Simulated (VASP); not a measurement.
# NiN2 (P4_2/nmc) in VASP: relaxation of cell and atoms with PBE

Aim: the relaxation of cell and atoms of NiN2 with PBE.

All numbers are computed with VASP 6.6.1; they aren't measurements. Logs are shortened: lines on timing, memory, paths and dates and some standing lists are left out, and cuts for length are marked.

## 1. The cell of the first run

The structure is tetragonal, space group P4_2/nmc (No. 137). Conventional cell: a = 3.282 Å, b = 3.282 Å, c = 4.725 Å, α = 90.00°, β = 90.00°, γ = 90.00°. Within 2.5 Å of Ni (site symmetry -4m2) lie 8 N at 1.90 to 2.16 Å. Within 2.5 Å of N (site symmetry 2mm) lie 4 Ni at 1.90 to 2.16 Å and 6 N at 2.36 Å.

## 2. Relaxation of cell and atoms, PBE

INCAR reads:

```
PREC = Accurate
ENCUT = 600
EDIFF = 1E-7
ISMEAR = 0
SIGMA = 0.1
LREAL = F
LASPH = T
NELM = 60
ALGO = Normal
ISIF = 3
LWAVE = F
LCHARG = F
GGA = PE
IBRION = 2
NSW = 90
EDIFFG = -0.04
```

KPOINTS reads:

```
Automatic mesh
0
Gamma
  6 6 4
```

POSCAR reads:

```
NiN2
1.0
    3.2823001024      0.0000000000      0.0000000000
    0.0000000000      3.2823001024      0.0000000000
    0.0000000000      0.0000000000      4.7252489170
Ni N
2 4
Direct
    0.0000000000      0.0000000000      0.0000000000
    0.5000000000      0.5000000000      0.5000000000
    0.0000000000      0.5000000000      0.2030000000
    0.0000000000      0.5000000000      0.7030000000
    0.5000000000      0.0000000000      0.2970000000
    0.5000000000      0.0000000000      0.7970000000
```

Potentials or basis: VASP PAW PBE potentials, release 64 (Ni, N).

Launch:

```console
$ cat potpaw_PBE.64/Ni/POTCAR potpaw_PBE.64/N/POTCAR > POTCAR
$ mpirun -np 1 vasp_std > vasp.out
```

OUTCAR:

```text
PREC = Accurate
   ENCUT = 600
   EDIFF = 1E-7
   ISMEAR = 0
   LREAL = F
   LASPH = T
   NELM = 60
   ISIF = 3
   GGA = PE
   IBRION = 2
   NSW = 90
   EDIFFG = -0.04

 ion  position               nearest neighbor table
   1  0.000  0.000  0.000-   3 1.90   6 1.90   3 1.90   6 1.90   5 2.16   4 2.16   5 2.16   4 2.16

   2  0.500  0.500  0.500-   4 1.90   5 1.90   5 1.90   4 1.90   3 2.16   6 2.16   3 2.16   6 2.16

   3  0.000  0.500  0.203-   1 1.90   1 1.90   2 2.16   2 2.16
   4  0.000  0.500  0.703-   2 1.90   2 1.90   1 2.16   1 2.16
   5  0.500  0.000  0.297-   2 1.90   2 1.90   1 2.16   1 2.16
   6  0.500  0.000  0.797-   1 1.90   1 1.90   2 2.16   2 2.16

  LATTYP: Found a simple tetragonal cell.
 ALAT       =     3.2823001024
 C/A-ratio  =     1.4396151386

  Lattice vectors:

 A1 = (   3.2823001024,   0.0000000000,   0.0000000000)
 A2 = (   0.0000000000,   3.2823001024,   0.0000000000)
 A3 = (   0.0000000000,   0.0000000000,   4.7252489170)

Analysis of symmetry for initial positions (statically):
=====================================================================
 Subroutine PRICEL returns:
 Original cell was already a primitive cell.

 Routine SETGRP: Setting up the symmetry group for a
 simple tetragonal supercell.

 Subroutine GETGRP returns: Found 16 space group operations
 (whereof  8 operations were pure point group operations)
 out of a pool of 16 trial point group operations.

The static configuration has the point symmetry D_2d.
 The point group associated with its full space group is D_4h.

Analysis of symmetry for dynamics (positions and initial velocities):
=====================================================================
 Subroutine PRICEL returns:
 Original cell was already a primitive cell.

 Routine SETGRP: Setting up the symmetry group for a
 simple tetragonal supercell.

 Subroutine GETGRP returns: Found 16 space group operations
 (whereof  8 operations were pure point group operations)
 out of a pool of 16 trial point group operations.

The dynamic configuration has the point symmetry D_2d.
 The point group associated with its full space group is D_4h.

 Subroutine INISYM returns: Found 16 space group operations
 (whereof  8 operations are pure point group operations),
 and found     1 'primitive' translations

----------------------------------------------------------------------------------------

                                     Primitive cell

  volume of cell :      50.9074

  direct lattice vectors                    reciprocal lattice vectors
     3.282300102  0.000000000  0.000000000     0.304664403  0.000000000  0.000000000
     0.000000000  3.282300102  0.000000000     0.000000000  0.304664403  0.000000000
     0.000000000  0.000000000  4.725248917     0.000000000  0.000000000  0.211629063

  length of vectors
     3.282300102  3.282300102  4.725248917     0.304664403  0.304664403  0.211629063

  position of ions in fractional coordinates (direct lattice)
     0.000000000  0.000000000  0.000000000
     0.500000000  0.500000000  0.500000000
     0.000000000  0.500000000  0.203000000
     0.000000000  0.500000000  0.703000000
     0.500000000  0.000000000  0.297000000
     0.500000000  0.000000000  0.797000000

  ion indices of the primitive-cell ions
   primitive index   ion index
                 1           1
                 2           2
                 3           3
                 4           4
                 5           5
                 6           6

----------------------------------------------------------------------------------------

 KPOINTS: Automatic mesh

Automatic generation of k-mesh.
 Grid dimensions read from file:
 generate k-points for:    6    6    4

 Generating k-lattice:

  Cartesian coordinates                     Fractional coordinates (reciprocal lattice)
     0.050777400  0.000000000  0.000000000     0.166666667  0.000000000  0.000000000
     0.000000000  0.050777400  0.000000000     0.000000000  0.166666667  0.000000000
     0.000000000  0.000000000  0.052907266     0.000000000  0.000000000  0.250000000

  Length of vectors
     0.050777400  0.050777400  0.052907266

  Shift w.r.t. Gamma in fractional coordinates (k-lattice)
     0.000000000  0.000000000  0.000000000

 Subroutine IBZKPT returns following result:
 ===========================================

 Found     30 irreducible k-points:

 Following reciprocal coordinates:
            Coordinates               Weight
  0.000000  0.000000  0.000000      1.000000
  0.166667  0.000000  0.000000      4.000000
  0.333333  0.000000  0.000000      4.000000
  0.500000  0.000000  0.000000      2.000000
  0.166667  0.166667  0.000000      4.000000
  0.333333  0.166667  0.000000      8.000000
[... 16 lines left out ...]
  0.333333  0.000000  0.500000      4.000000
  0.500000  0.000000  0.500000      2.000000
 [... further k-points ...]
   k-points           NKPTS =     30   k-points in BZ     NKDIM =     30   number of bands    NBANDS=     24
   number of dos      NEDOS =    301   number of ions     NIONS =      6
   total plane-waves  NPLWV =  31360
   dimension x,y,z NGX =    28 NGY =   28 NGZ =   40
   dimension x,y,z NGXF=    56 NGYF=   56 NGZF=   80
   ions per type =               2   4
   NGX,Y,Z   is equivalent  to a cutoff of  14.18, 14.18, 14.07 a.u.
   NGXF,Y,Z  is equivalent  to a cutoff of  28.36, 28.36, 28.15 a.u.
 SYSTEM =  unknown system
   PREC   = accura    normal or accurate (medium, high low for compatibility)
   ISTART =      0    job   : 0-new  1-cont  2-samecut
   ICHARG =      2    charge: 1-file 2-atom 10-const
   ISPIN  =      1    spin polarized calculation?
   LNONCOLLINEAR =      F non collinear calculations
   LSORBIT =      F    spin-orbit coupling
   LASPH  =      T    aspherical Exc in radial PAW
   ENCUT  =  600.0 eV  44.10 Ry    6.64 a.u.   6.56  6.56  9.44*2*pi/ulx,y,z
   NELM   =     60;   NELMIN=  2; NELMDL= -5     # of ELM steps
   EDIFF  = 0.1E-06   stopping-criterion for ELM
   LREAL  =      F    real-space projection
   EDIFFG = -.4E-01   stopping-criterion for IOM
   NSW    =     90    number of steps for IOM
   IBRION =      2    ionic relax: 0-MD 1-quasi-New 2-CG
   NFREE  =      1    steps in history (QN), initial steepest desc. (CG)
   ISIF   =      3    stress and relaxation
   ISYM   =      2    0-nonsym 1-usesym 2-fastsym
   POTIM  = 0.5000    time-step for ionic-motion
   TEBEG  =    0.0;   TEEND  =   0.0 temperature during run
   PSTRESS=    0.0 pullay stress
   NELECT =      40.0000    total number of electrons
   NUPDOWN=      -1.0000    fix difference up-down
   EMIN   =  10.00;   EMAX   =-10.00  energy-range for DOS
   EFERMI =   0.00;   METHOD = LEGACY
   ISMEAR =     0;   SIGMA  =   0.10  broadening in eV -4-tet -1-fermi 0-gaus
   EFERMI_NEDOS =   21; number of points for ismear=-14 and -15
   IALGO  =     38    algorithm
   IMIX   =      4    mixing-type and parameters
     AMIX     =   0.40;   BMIX     =  1.00
     AMIX_MAG =   1.60;   BMIX_MAG =  1.00
  volume/ion in A,a.u.               =       8.48        57.26
  Fermi-wavevector in a.u.,A,eV,Ry     =   1.510664  2.854740 31.049913  2.282104
  Thomas-Fermi vector in A             =   2.620823
   LORBIT       =      0    0 simple, 1 ext, 2 COOP (PROOUT), +10 PAW based schemes
   GGA     = PE    functional components
   LHFCALC =     F    Hartree Fock is set to
   AEXX    =    0.0000 exact exchange contribution
   IVDW    =     0    specifies the selected vdW correction
   LEPSILON=     F    determine dielectric tensor
   LRPA    =     F    only Hartree local field effects (RPA)
 conjugate gradient relaxation of ions
 non-spin polarized calculation
 Gauss-broadening in eV      SIGMA  =   0.10
  energy-cutoff  :      600.00
  volume of cell :       50.91
 maximum number of plane-waves:      1731
 NGX is ok and might be reduce to    28
   NGX = 13   NGY = 13   NGZ = 19

--------------------------------------- Ionic step        1  -------------------------------------------

 number of electron      39.9999982 magnetization

 Free energy of the ion-electron system (eV)
  ---------------------------------------------------
  ext. energy  EPLUGINS =         0.00000000
  ---------------------------------------------------
  free energy    TOTEN  =       -35.21305544 eV

  energy without entropy =      -35.18801915  energy(sigma->0) =      -35.20053729

------------------------ aborting loop because EDIFF is reached ----------------------------------------

  FORCE on cell =-STRESS in cart. coord.  units (eV):
  Direction    XX          YY          ZZ          XY          YZ          ZX
  --------------------------------------------------------------------------------------
  -------------------------------------------------------------------------------------
  Total        2.8569766      2.8569766     -0.9095824      0.0000000     -0.0000000      0.0000000
  in kB       89.9157971     89.9157971    -28.6267067      0.0000000     -0.0000000      0.0000000
  external PRESSURE =      50.4016291 kB  Pullay stress =       0.0000000 kB
[... 145 lines left out ...]
  energy  without entropy=      -35.6525703454  energy(sigma->0) =      -35.66379339

--------------------------------------- Ionic step        5  -------------------------------------------

 number of electron      40.0000004 magnetization

 Free energy of the ion-electron system (eV)
  ---------------------------------------------------
  ext. energy  EPLUGINS =         0.00000000
  ---------------------------------------------------
  free energy    TOTEN  =       -35.86612241 eV

  energy without entropy =      -35.84727155  energy(sigma->0) =      -35.85669698

 E-fermi :   7.4058     XC(G=0): -12.6557

 val. band max:        7.4056688137   @ k =   0.5000   0.1667   0.5000
 cond. band min:       7.4289016279   @ k =   0.5000   0.0000   0.0000
 fundamental gap:      0.0232328142
 Fermi energy:         7.4058362234

 k-point     1 :       0.0000    0.0000    0.0000
  band No.  band energies     occupation
      1     -10.7832      2.00000
      2      -6.8886      2.00000
      3      -6.7637      2.00000
      4      -3.0311      2.00000
      5      -1.0509      2.00000
      6       0.6678      2.00000
[... 637 lines left out ...]
     23       8.9011      0.00000
     24       8.9011      0.00000

 [... further k-points ...]

------------------------ aborting loop because EDIFF is reached ----------------------------------------

  FORCE on cell =-STRESS in cart. coord.  units (eV):
  Direction    XX          YY          ZZ          XY          YZ          ZX
  --------------------------------------------------------------------------------------
  -------------------------------------------------------------------------------------
  Total       -0.0161048     -0.0161048     -0.1370901      0.0000000     -0.0000000      0.0000000
  in kB       -0.5098259     -0.5098259     -4.3398184      0.0000000     -0.0000000      0.0000000
  external PRESSURE =      -1.7864901 kB  Pullay stress =       0.0000000 kB
[... 21 lines left out ...]
  FREE ENERGIE OF THE ION-ELECTRON SYSTEM (eV)
  ---------------------------------------------------
  free  energy   TOTEN  =       -35.8661224139 eV

  energy  without entropy=      -35.8472715461  energy(sigma->0) =      -35.85669698

 reached required accuracy - stopping structural energy minimisation
```

It took 2.9 min on 1 thread of Intel Xeon 6975P-C (Granite Rapids), shared host; peak memory 0.19 GiB.

Results:

- Free energy: -35.8661 eV
- Relaxed volume: 8.44 Å³/atom
- Relaxed cell: a = 3.406 Å, b = 3.406 Å, c = 4.363 Å, α = 90.00°, β = 90.00°, γ = 90.00°
- Space group after relaxing (to 0.1 Å): I4/mmm (No. 139)
- Energy gained by relaxing: 108.8 meV/atom
- Ionic steps: 5
- Pressure after relaxing: -0.2 GPa
- Largest force after relaxing: 0.007 eV/Å
- Band gap on the k mesh: zero (bands 20 and 21 overlap by 1.32 eV)

Forces in eV/Å, atoms in the order of the input:
```
Ni   0.000  0.000  0.000
Ni   0.000  0.000  0.000
N    0.000  0.000  0.007
N    0.000  0.000  0.007
N    0.000  0.000 -0.007
N    0.000  0.000 -0.007
```

Stress tensor (GPa, compression positive):
```
-0.05  0.00  0.00
 0.00 -0.05  0.00
 0.00  0.00 -0.43
```

Step by step:
| step | energy change (eV) | largest force (eV/Å) | pressure (GPa) | volume (Å³) |
| --- | --- | --- | --- | --- |
| 1 | 0.0000 | 1.1239 | 5.04 | 50.91 |
| 2 | -0.2551 | 0.8086 | -6.76 | 52.88 |
| 3 | -0.2976 | 0.6112 | -12.33 | 54.09 |
| 4 | -0.4620 | 0.4713 | -9.76 | 53.10 |
| 5 | -0.6531 | 0.0067 | -0.18 | 50.61 |

Final structure:
```
Ni N
1.0
     3.40574    0.00000    0.00000
     0.00000    3.40574    0.00000
     0.00000    0.00000    4.36338
Ni N
2 4
Direct
  0.00000 0.00000 0.00000
  0.50000 0.50000 0.50000
  0.00000 0.50000 0.24971
  0.00000 0.50000 0.74971
  0.50000 0.00000 0.25029
  0.50000 0.00000 0.75029
```

Levels at points of the mesh, in eV from the Fermi level:
```
           k point  band 16  band 17  band 18  band 19  band 20  band 21  band 22  band 23  band 24
(0.00, 0.00, 0.00)    -1.93    -1.14    -0.37    -0.37     0.71     1.57     1.57     1.80     2.59
(0.50, 0.00, 0.00)    -2.21    -1.40    -1.40    -1.38    -1.38     0.02     0.02     1.77     1.77
(0.50, 0.50, 0.00)    -2.50    -2.15    -2.15    -1.17    -1.17     1.69     1.69     2.31     2.31
(0.00, 0.00, 0.50)    -1.69    -1.68    -1.68    -1.05    -1.05     1.29     1.29     1.63     1.63
(0.50, 0.00, 0.50)    -2.57    -2.53    -2.53    -1.86    -1.86    -0.61    -0.61     1.50     1.50
(0.50, 0.50, 0.50)    -2.47    -1.62    -1.62     0.16     0.16     0.16     0.16     1.12     1.12
```

Caveat: the run has no spin polarisation.
